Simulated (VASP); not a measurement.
The system is AlGa2As3.

```
Al Ga As
1.0
     3.87164    0.00000    0.00000
    -1.93582    3.35294    0.00000
     0.00000    0.00000   19.15496
Al Ga As
2 4 6
Direct
  0.33333 0.66667 0.33333
  0.66667 0.33333 0.83333
  0.33333 0.66667 0.66666
  0.33333 0.66667 0.99999
  0.66667 0.33333 0.16666
  0.66667 0.33333 0.49999
  0.33333 0.66667 0.12467
  0.33333 0.66667 0.45801
  0.33333 0.66667 0.79134
  0.66667 0.33333 0.29134
  0.66667 0.33333 0.62467
  0.66667 0.33333 0.95801
```

```yaml
Program: VASP 6.6.1
Task: relaxation of cell and atoms
Functional: PBE
Potentials_or_basis: VASP PAW PBE potentials, release 64 (Al, Ga_d, As)
Cutoff: 600 eV
k_mesh: 6 × 6 × 1
Occupations: gaussian, width 0.1 eV
Spin: no spin polarisation
```

At the start: pressure 11.4 GPa; volume 20.72 Å³/atom.

Q: Where does the relaxation end?

A: Over 5 steps the energy falls by 93.6 meV/atom and the volume is 23.62 Å³/atom (+14.0 %); space group P6_3mc (No. 186, to 0.1 Å) before and after.

Step by step:
```csv
step,energy change (eV),largest force (eV/Å),pressure (GPa),volume (Å³)
1,0.0000,0.1037,11.42,248.66
2,-0.8482,0.1115,-3.75,305.69
3,-1.1228,0.0881,-0.03,284.19
4,-1.1223,0.0865,0.21,283.45
5,-1.1233,0.0349,0.17,283.49
```

Final structure:
```xyz
12
Lattice="4.0454 0.0000 0.0000 -2.0227 3.5034 0.0000 0.0000 0.0000 20.0025" Properties=species:S:1:pos:R:3 pbc="T T T"
Al    0.0000    2.3356    6.6632
Al    2.0227    1.1678   16.6645
Ga    0.0000    2.3356   13.3364
Ga    0.0000    2.3356    0.0025
Ga    2.0227    1.1678    3.3352
Ga    2.0227    1.1678   10.0038
As    0.0000    2.3356    2.4935
As    0.0000    2.3356    9.1568
As    0.0000    2.3356   15.8335
As    2.0227    1.1678    5.8323
As    2.0227    1.1678   12.4948
As    2.0227    1.1678   19.1580
```

Run time: the PBE cell relaxation behind this (12 atoms in its input) took 17 min on one MPI rank of Intel Xeon 8481C. The command was `mpirun -np 1 vasp_std > vasp.out`. The host was shared, so the time is rough.
